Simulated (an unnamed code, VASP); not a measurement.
## One calculation of Ir, two programs

```xyz
2
Lattice="2.9045 0.0000 0.0000 -1.4523 2.5154 0.0000 0.0000 0.0000 4.0041" Properties=species:S:1:pos:R:3 pbc="T T T"
Ir    1.4523    0.8385    3.0031
Ir    0.0000    1.6769    1.0010
```

Alike in both runs: task single point; functional PBE; k mesh 24 × 24 × 12; occupations gaussian, width 0.15 eV; no spin polarisation.

|  | VASP | unnamed code |
| --- | --- | --- |
| version | VASP 6.6.1 | unnamed code |
| potentials or method | VASP PAW PBE potentials, release 64 (Ir) | scalar-relativistic, plane waves, PAW |
| plane-wave cutoff (eV) | 520 | 420 |
| valence electrons in the cell | 18 | 34 |

VASP gave:

```
gap on the k mesh at the Fermi level (eV)                     : none
pressure (GPa)                                                : 9.3
traceless stress, the component that is largest in VASP (GPa) : 28.65
```

Q: Which values does the unnamed code return?

A: gap on the k mesh at the Fermi level (eV): none; pressure (GPa): 8.8; traceless stress, the component that is largest in VASP (GPa): 28.73.

A gap of «none» marks a metal or a gap that the smearing closes. With one functional, cell and mesh, what is left measures potentials, basis and numerics. VASP's potentials hold 18 valence electrons a cell and the unnamed code's 34, so a difference there can come from the potentials and not from the codes.

Spin-orbit coupling is off throughout.

How long it took:

- unnamed code: 23 s of wall time on 1 thread of an AMD EPYC (Zen 3), started by `dft run input.yaml --threads 1 --pin off --max-ram 2560MiB --backend cpu --events-out ev --progress --plain --runs-dir out`.

Each time is that of a single run on a host shared with other jobs, which can slow it. A time includes anything else that the run computed. The unnamed code was a development build.
